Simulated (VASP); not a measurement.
InGaSe:

```xyz
3
Lattice="2.6154 1.5100 3.4113 -2.6154 1.5100 3.4113 0.0000 -3.0200 3.4113" Properties=species:S:1:pos:R:3 pbc="T T T"
In    0.0000    0.0000    7.5916
Ga    0.0000    0.0000    0.3122
Se    0.0000    0.0000    4.5224
```

The cell was generated, and may not be a known phase.

| Item | Value |
| --- | --- |
| Program | VASP 6.6.1 |
| Task | relaxation of cell and atoms |
| Functional | PBE |
| Potentials or basis | VASP PAW PBE potentials, release 64 (In_d, Ga_d, Se) |
| Cutoff | 500 eV |
| k mesh | 4 × 4 × 4 |
| Occupations | gaussian, width 0.15 eV |
| Spin | no spin polarisation |

At the start: pressure 0.1 GPa; volume 26.94 Å³/atom.

Problem. How do energy, volume and symmetry change on relaxing?

Solution. Over 26 steps the energy falls by 108.5 meV/atom and the volume is 26.40 Å³/atom (-2.0 %); space group R3m (No. 160, to 0.1 Å) before and after.

The path:
```tsv
step	energy change (eV)	largest force (eV/Å)	pressure (GPa)	volume (Å³)
1	0.0000	0.2378	0.08	80.83
2	-0.0288	0.2829	-0.20	80.98
3	-0.0613	0.3487	-0.32	81.17
4	-0.0754	0.2874	0.05	80.30
5	-0.0796	0.3464	0.48	79.49
6	-0.0917	0.3373	0.18	79.95
7	-0.1154	0.3249	-0.56	81.33
8	-0.1468	0.3618	-1.58	84.13
9	-0.2007	0.2779	-1.90	89.86
10	-0.1913	0.4112	-2.17	87.46
11	-0.2026	0.3620	-2.14	88.83
12	-0.2111	0.3392	-1.99	88.60
13	-0.2233	0.3160	-1.39	87.92
14	-0.2301	0.3134	-1.33	87.40
15	-0.2485	0.3044	-1.16	85.85
16	-0.2741	0.2789	-0.62	82.81
17	-0.2625	0.2518	1.11	76.90
18	-0.2807	0.2544	-0.07	80.62
19	-0.2868	0.2488	0.02	80.27
20	-0.3014	0.2361	0.34	79.23
21	-0.3087	0.2866	1.08	77.14
22	-0.3102	0.2321	0.83	77.77
23	-0.3163	0.2008	0.57	78.17
24	-0.3244	0.1025	-0.16	79.37
25	-0.3244	0.0979	-0.18	79.43
26	-0.3256	0.0774	-0.15	79.21
```

Final structure:
```
CELL_PARAMETERS angstrom
2.77542 1.60239 2.96856
-2.77542 1.60239 2.96856
0.00000 -3.20478 2.96856
ATOMIC_POSITIONS crystal
In 0.72603 0.72603 0.72603
Ga 0.09626 0.09626 0.09626
Se 0.39195 0.39195 0.39195
```

Caveat: the k points lie up to 0.37 Å⁻¹ apart in the final cell, too coarse for converged energies and pressures of a metal; the relaxation stopped at a loose force limit of 0.08 eV/Å, so its end isn't a converged minimum.

The PBE cell relaxation behind this (3 atoms in its input) needed 7.4 min (wall time) on one MPI rank of Intel Xeon 8481C. Launch command: `mpirun -np 1 vasp_std > vasp.out`. The host was shared with other jobs.
